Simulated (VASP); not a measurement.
# Cu (P2/m) in VASP: single point with PBEsol

Aim: the single point of Cu with PBEsol.

All numbers are computed with VASP 6.6.1; they aren't measurements. Logs are shortened: lines on timing, memory, paths and dates and some standing lists are left out, and cuts for length are marked.

**1. The cell of the first run**

It takes space group P2/m (No. 10, monoclinic). Conventional cell: a = 11.570 Å, b = 2.238 Å, c = 22.224 Å, α = 90.00°, β = 101.93°, γ = 90.00°. Within 3.0 Å of Cu (site symmetry 2/m) lie 2 Cu at 2.24 Å.

**2. Single point, PBEsol**

File POSCAR:

```
Cu
1.0
   11.5702540000      0.0000000000      0.0000000000
    0.0000000000      2.2382120000      0.0000000000
   -4.5956240000      0.0000000000     21.7433880000
Cu
1
Direct
    0.5000000000      0.5000000000      0.5000000000
```

File INCAR.step1:

```
PREC = Accurate
ENCUT = 520
EDIFF = 1E-6
ISMEAR = 0
SIGMA = 0.1
LREAL = F
LASPH = T
NELM = 120
ALGO = Normal
ISIF = 2
LWAVE = F
LCHARG = T
LMAXMIX = 4
GGA = PS
NBANDS = 12
GGA_COMPAT = F
NEDOS = 2001
LORBIT = 11
```

File KPOINTS.step1:

```
Automatic mesh
0
Gamma
  2 10 1
```

File INCAR.step2:

```
PREC = Accurate
ENCUT = 520
EDIFF = 1E-6
ISMEAR = 0
SIGMA = 0.1
LREAL = F
LASPH = T
NELM = 120
ALGO = Normal
ISIF = 2
LWAVE = F
LCHARG = F
LMAXMIX = 4
GGA = PS
LORBIT = 11
NEDOS = 2001
ICHARG = 11
GGA_COMPAT = F
```

File KPOINTS.step2:

```
Automatic mesh
0
Gamma
  3 15 1
```

Potentials or basis: VASP PAW PBE potentials, release 64 (Cu).

On the command line:

```
$ cat potpaw_PBE.64/Cu/POTCAR > POTCAR
$ cp INCAR.step1 INCAR
$ cp KPOINTS.step1 KPOINTS
$ mpirun -np 1 vasp_std > vasp.out
$ cp INCAR.step2 INCAR
$ cp KPOINTS.step2 KPOINTS
$ mpirun -np 1 vasp_std > vasp.out
```

OUTCAR:

```text
PREC = Accurate
   ENCUT = 520
   EDIFF = 1E-6
   ISMEAR = 0
   LREAL = F
   LASPH = T
   NELM = 120
   ISIF = 2
   GGA = PS
   LORBIT = 11
   ICHARG = 11

 ion  position               nearest neighbor table
   1  0.500  0.500  0.500-

  LATTYP: Found a simple monoclinic cell.
 ALAT       =    11.5702540000
 B/A-ratio  =     0.1934453643
 C/A-ratio  =     1.9207652137
 COS(beta)  =    -0.2067889433

  Lattice vectors:

 A1 = (  11.5702540000,   0.0000000000,   0.0000000000)
 A2 = (   0.0000000000,   2.2382120000,   0.0000000000)
 A3 = (  -4.5956240000,   0.0000000000,  21.7433880000)

Analysis of symmetry for initial positions (statically):
=====================================================================
 Subroutine PRICEL returns:
 Original cell was already a primitive cell.

 Routine SETGRP: Setting up the symmetry group for a
 simple monoclinic supercell.

 Subroutine GETGRP returns: Found  4 space group operations
 (whereof  4 operations were pure point group operations)
 out of a pool of  4 trial point group operations.

The static configuration has the point symmetry C_2h.

Analysis of symmetry for dynamics (positions and initial velocities):
=====================================================================
 Subroutine PRICEL returns:
 Original cell was already a primitive cell.

 Routine SETGRP: Setting up the symmetry group for a
 simple monoclinic supercell.

 Subroutine GETGRP returns: Found  4 space group operations
 (whereof  4 operations were pure point group operations)
 out of a pool of  4 trial point group operations.

The dynamic configuration has the point symmetry C_2h.

 Subroutine INISYM returns: Found  4 space group operations
 (whereof  4 operations are pure point group operations),
 and found     1 'primitive' translations

----------------------------------------------------------------------------------------

                                     Primitive cell

  volume of cell :     563.0816

  direct lattice vectors                    reciprocal lattice vectors
    11.570254000  0.000000000  0.000000000     0.086428526  0.000000000  0.018267301
     0.000000000  2.238212000  0.000000000     0.000000000  0.446785202  0.000000000
    -4.595624000  0.000000000 21.743388000     0.000000000  0.000000000  0.045990993

  length of vectors
    11.570254000  2.238212000 22.223741397     0.088337899  0.446785202  0.045990993

  position of ions in fractional coordinates (direct lattice)
     0.500000000  0.500000000  0.500000000

  ion indices of the primitive-cell ions
   primitive index   ion index
                 1           1

----------------------------------------------------------------------------------------

 KPOINTS: Automatic mesh

Automatic generation of k-mesh.
 Grid dimensions read from file:
 generate k-points for:    3   15    1

 Generating k-lattice:

  Cartesian coordinates                     Fractional coordinates (reciprocal lattice)
     0.028809509  0.000000000  0.006089100     0.333333333  0.000000000  0.000000000
     0.000000000  0.029785680  0.000000000     0.000000000  0.066666667  0.000000000
     0.000000000  0.000000000  0.045990993     0.000000000  0.000000000  1.000000000

  Length of vectors
     0.029445966  0.029785680  0.045990993

  Shift w.r.t. Gamma in fractional coordinates (k-lattice)
     0.000000000  0.000000000  0.000000000

 Subroutine IBZKPT returns following result:
 ===========================================

 Found     16 irreducible k-points:

 Following reciprocal coordinates:
            Coordinates               Weight
  0.000000  0.000000  0.000000      1.000000
  0.333333  0.000000  0.000000      2.000000
  0.000000  0.066667  0.000000      2.000000
  0.333333  0.066667  0.000000      4.000000
  0.000000  0.133333  0.000000      2.000000
  0.333333  0.133333  0.000000      4.000000
[... 8 lines left out ...]
  0.000000  0.466667  0.000000      2.000000
  0.333333  0.466667  0.000000      4.000000
   k-points           NKPTS =     16   k-points in BZ     NKDIM =     16   number of bands    NBANDS=      9
   number of dos      NEDOS =   2001   number of ions     NIONS =      1
   total plane-waves  NPLWV = 272160
   dimension x,y,z NGX =    90 NGY =   18 NGZ =  168
   dimension x,y,z NGXF=   180 NGYF=   36 NGZF=  336
   ions per type =               1
   NGX,Y,Z   is equivalent  to a cutoff of  12.93, 13.37, 12.57 a.u.
   NGXF,Y,Z  is equivalent  to a cutoff of  25.86, 26.74, 25.13 a.u.
 SYSTEM =  unknown system
   PREC   = accura    normal or accurate (medium, high low for compatibility)
   ISTART =      0    job   : 0-new  1-cont  2-samecut
   ICHARG =     11    charge: 1-file 2-atom 10-const
   ISPIN  =      1    spin polarized calculation?
   LNONCOLLINEAR =      F non collinear calculations
   LSORBIT =      F    spin-orbit coupling
   LASPH  =      T    aspherical Exc in radial PAW
   ENCUT  =  520.0 eV  38.22 Ry    6.18 a.u.  21.51  4.16 41.32*2*pi/ulx,y,z
   NELM   =    120;   NELMIN=  2; NELMDL=  0     # of ELM steps
   EDIFF  = 0.1E-05   stopping-criterion for ELM
   LREAL  =      F    real-space projection
   EDIFFG = 0.1E-04   stopping-criterion for IOM
   NSW    =      0    number of steps for IOM
   IBRION =     -1    ionic relax: 0-MD 1-quasi-New 2-CG
   NFREE  =      0    steps in history (QN), initial steepest desc. (CG)
   ISIF   =      2    stress and relaxation
   ISYM   =      2    0-nonsym 1-usesym 2-fastsym
   POTIM  = 0.5000    time-step for ionic-motion
   TEBEG  =    0.0;   TEEND  =   0.0 temperature during run
   PSTRESS=    0.0 pullay stress
   NELECT =      11.0000    total number of electrons
   NUPDOWN=      -1.0000    fix difference up-down
   EMIN   =  10.00;   EMAX   =-10.00  energy-range for DOS
   EFERMI =   0.00;   METHOD = LEGACY
   ISMEAR =     0;   SIGMA  =   0.10  broadening in eV -4-tet -1-fermi 0-gaus
   EFERMI_NEDOS =   21; number of points for ismear=-14 and -15
   IALGO  =     38    algorithm
   IMIX   =      4    mixing-type and parameters
     AMIX     =   0.40;   BMIX     =  1.00
     AMIX_MAG =   1.60;   BMIX_MAG =  1.00
  volume/ion in A,a.u.               =     563.08      3799.86
  Fermi-wavevector in a.u.,A,eV,Ry     =   0.440909  0.833197  2.644978  0.194400
  Thomas-Fermi vector in A             =   1.415886
   LORBIT       =     11    0 simple, 1 ext, 2 COOP (PROOUT), +10 PAW based schemes
   GGA     = PS    functional components
   LHFCALC =     F    Hartree Fock is set to
   AEXX    =    0.0000 exact exchange contribution
   IVDW    =     0    specifies the selected vdW correction
   LEPSILON=     F    determine dielectric tensor
   LRPA    =     F    only Hartree local field effects (RPA)
 non-spin polarized calculation
 Gauss-broadening in eV      SIGMA  =   0.10
  energy-cutoff  :      520.00
  volume of cell :      563.08
 maximum number of plane-waves:     15232
 NGX is ok and might be reduce to    90

 number of electron      11.0000002 magnetization

 Free energy of the ion-electron system (eV)
  ---------------------------------------------------
  ext. energy  EPLUGINS =         0.00000000
  ---------------------------------------------------
  free energy    TOTEN  =        -1.94792951 eV

  energy without entropy =       -1.93189254  energy(sigma->0) =       -1.93991103

 E-fermi :  -4.8608     XC(G=0):  -0.7433

 val. band max:       -4.9574159003   @ k =   0.0000   0.4667   0.0000
 cond. band min:      -4.8574633925   @ k =   0.3333   0.0000   0.0000
 fundamental gap:      0.0999525078
 Fermi energy:        -4.8608443820

 k-point     1 :       0.0000    0.0000    0.0000
  band No.  band energies     occupation
      1      -8.4549      2.00000
      2      -6.0761      2.00000
      3      -5.7955      2.00000
      4      -5.7955      2.00000
      5      -4.8575      0.96183
      6      -4.8575      0.96181
      7      -2.0902      0.00000
      8      -2.0829      0.00000
      9       0.0305      0.00000

 k-point     2 :       0.3333    0.0000    0.0000
  band No.  band energies     occupation
      1      -8.4549      2.00000
      2      -6.0761      2.00000
      3      -5.7955      2.00000
      4      -5.7955      2.00000
      5      -4.8575      0.96186
      6      -4.8575      0.96181
      7      -2.0928      0.00000
      8      -2.0891      0.00000
      9       0.2068      0.00000

 k-point     3 :       0.0000    0.0667    0.0000
  band No.  band energies     occupation
      1      -8.2900      2.00000
      2      -6.0117      2.00000
      3      -5.7765      2.00000
      4      -5.7765      2.00000
      5      -4.9904      1.93305
      6      -4.9904      1.93304
      7      -1.8870      0.00000
      8      -1.8792      0.00000
      9       0.1617      0.00000

 k-point     4 :       0.3333    0.0667    0.0000
  band No.  band energies     occupation
      1      -8.2900      2.00000
      2      -6.0116      2.00000
      3      -5.7765      2.00000
      4      -5.7765      2.00000
      5      -4.9904      1.93306
      6      -4.9904      1.93304
      7      -1.8899      0.00000
      8      -1.8859      0.00000
      9       0.3390      0.00000

 k-point     5 :       0.0000    0.1333    0.0000
  band No.  band energies     occupation
      1      -7.8057      2.00000
      2      -5.8206      2.00000
      3      -5.7228      2.00000
      4      -5.7228      2.00000
      5      -5.3110      2.00000
      6      -5.3110      2.00000
      7      -1.3409      0.00000
      8      -1.3316      0.00000
      9       0.5556      0.00000

 k-point     6 :       0.3333    0.1333    0.0000
  band No.  band energies     occupation
      1      -7.8057      2.00000
      2      -5.8206      2.00000
      3      -5.7228      2.00000
      4      -5.7228      2.00000
      5      -5.3110      2.00000
      6      -5.3110      2.00000
      7      -1.3444      0.00000
      8      -1.3395      0.00000
      9       0.7351      0.00000

 k-point     7 :       0.0000    0.2000    0.0000
  band No.  band energies     occupation
      1      -7.0445      2.00000
      2      -5.6975      2.00000
      3      -5.6975      2.00000
      4      -5.6439      2.00000
      5      -5.6439      2.00000
      6      -5.4983      2.00000
      7      -0.5361      0.00000
      8      -0.5248      0.00000
      9       1.2122      0.00000

 k-point     8 :       0.3333    0.2000    0.0000
  band No.  band energies     occupation
      1      -7.0445      2.00000
      2      -5.6975      2.00000
      3      -5.6975      2.00000
      4      -5.6439      2.00000
      5      -5.6439      2.00000
      6      -5.4983      2.00000
      7      -0.5402      0.00000
      8      -0.5343      0.00000
      9       1.3943      0.00000

 k-point     9 :       0.0000    0.2667    0.0000
  band No.  band energies     occupation
      1      -6.1518      2.00000
      2      -6.0709      2.00000
      3      -6.0709      2.00000
      4      -5.5534      2.00000
      5      -5.5534      2.00000
      6      -4.9612      1.84436
      7       0.4947      0.00000
      8       0.5078      0.00000
      9       2.1315      0.00000

 k-point    10 :       0.3333    0.2667    0.0000
  band No.  band energies     occupation
      1      -6.1518      2.00000
      2      -6.0709      2.00000
      3      -6.0709      2.00000
      4      -5.5534      2.00000
      5      -5.5534      2.00000
      6      -4.9612      1.84424
      7       0.4899      0.00000
      8       0.4967      0.00000
      9       2.3149      0.00000

 k-point    11 :       0.0000    0.3333    0.0000
  band No.  band energies     occupation
      1      -6.3848      2.00000
      2      -6.3848      2.00000
      3      -5.4829      2.00000
      4      -5.4672      2.00000
      5      -5.4672      2.00000
      6      -3.9408      0.00000
      7       1.7448      0.00000
      8       1.7590      0.00000
      9       3.3068      0.00000

 k-point    12 :       0.3333    0.3333    0.0000
  band No.  band energies     occupation
      1      -6.3848      2.00000
      2      -6.3848      2.00000
      3      -5.4829      2.00000
      4      -5.4672      2.00000
      5      -5.4672      2.00000
      6      -3.9408      0.00000
      7       1.7396      0.00000
      8       1.7470      0.00000
      9       3.4885      0.00000

 k-point    13 :       0.0000    0.4000    0.0000
  band No.  band energies     occupation
      1      -6.6093      2.00000
      2      -6.6093      2.00000
      3      -5.3999      2.00000
      4      -5.3999      2.00000
      5      -5.1244      1.99981
      6      -2.4771      0.00000
      7       3.2040      0.00000
      8       3.2180      0.00000
      9       4.4072      0.00000

 k-point    14 :       0.3333    0.4000    0.0000
  band No.  band energies     occupation
      1      -6.6093      2.00000
      2      -6.6093      2.00000
      3      -5.3999      2.00000
      4      -5.3999      2.00000
      5      -5.1244      1.99981
      6      -2.4770      0.00000
      7       3.1989      0.00000
      8       3.2062      0.00000
      9       4.4595      0.00000

 k-point    15 :       0.0000    0.4667    0.0000
  band No.  band energies     occupation
      1      -6.7260      2.00000
      2      -6.7260      2.00000
      3      -5.3632      2.00000
      4      -5.3632      2.00000
      5      -4.9574      1.82798
      6      -1.0206      0.00000
      7       2.8331      0.00000
      8       4.7665      0.00000
      9       4.7767      0.00000

 k-point    16 :       0.3333    0.4667    0.0000
  band No.  band energies     occupation
      1      -6.7260      2.00000
      2      -6.7260      2.00000
      3      -5.3632      2.00000
      4      -5.3632      2.00000
      5      -4.9574      1.82798
      6      -1.0206      0.00000
      7       2.8334      0.00000
      8       4.7628      0.00000
      9       4.7681      0.00000

------------------------ aborting loop because EDIFF is reached ----------------------------------------

  FORCE on cell =-STRESS in cart. coord.  units (eV):
  Direction    XX          YY          ZZ          XY          YZ          ZX
  --------------------------------------------------------------------------------------
  -------------------------------------------------------------------------------------
  Total      -16.5947284    -14.4578587    -16.5922430      0.0000000      0.0000000     -0.0004561
  in kB      -47.2181974    -41.1380053    -47.2111254      0.0000000      0.0000000     -0.0012979
  external PRESSURE =     -45.1891093 kB  Pullay stress =       0.0000000 kB

 VOLUME and BASIS-vectors are now :
 -----------------------------------------------------------------------------
  energy-cutoff  :      520.00
  volume of cell :      563.08
      direct lattice vectors                 reciprocal lattice vectors
    11.570254000  0.000000000  0.000000000     0.086428526  0.000000000  0.018267301
     0.000000000  2.238212000  0.000000000     0.000000000  0.446785202  0.000000000
    -4.595624000  0.000000000 21.743388000     0.000000000  0.000000000  0.045990993

 POSITION                                       TOTAL-FORCE (eV/Angst)
 -----------------------------------------------------------------------------------
      3.48732      1.11911     10.87169         0.000000      0.000000      0.000000
 -----------------------------------------------------------------------------------
    total drift:                                0.000000     -0.000000     -0.000000

  FREE ENERGIE OF THE ION-ELECTRON SYSTEM (eV)
  ---------------------------------------------------
  free  energy   TOTEN  =        -1.9479295126 eV

  energy  without entropy=       -1.9318925380  energy(sigma->0) =       -1.93991103

 total charge

# of ion       s       p       d       tot
------------------------------------------
    1        0.537   0.116   9.178   9.831
```

Run time: 4.9 min. Hardware: 1 thread of Intel Xeon 8481C, shared host; peak memory 0.57 GiB.

Results:

| Item | Value |
| --- | --- |
| Valence electrons inside the program's atomic spheres | Cu 9.83 |

Caveat: the PAW data sets were made with another functional, which shifts forces and pressure a little.
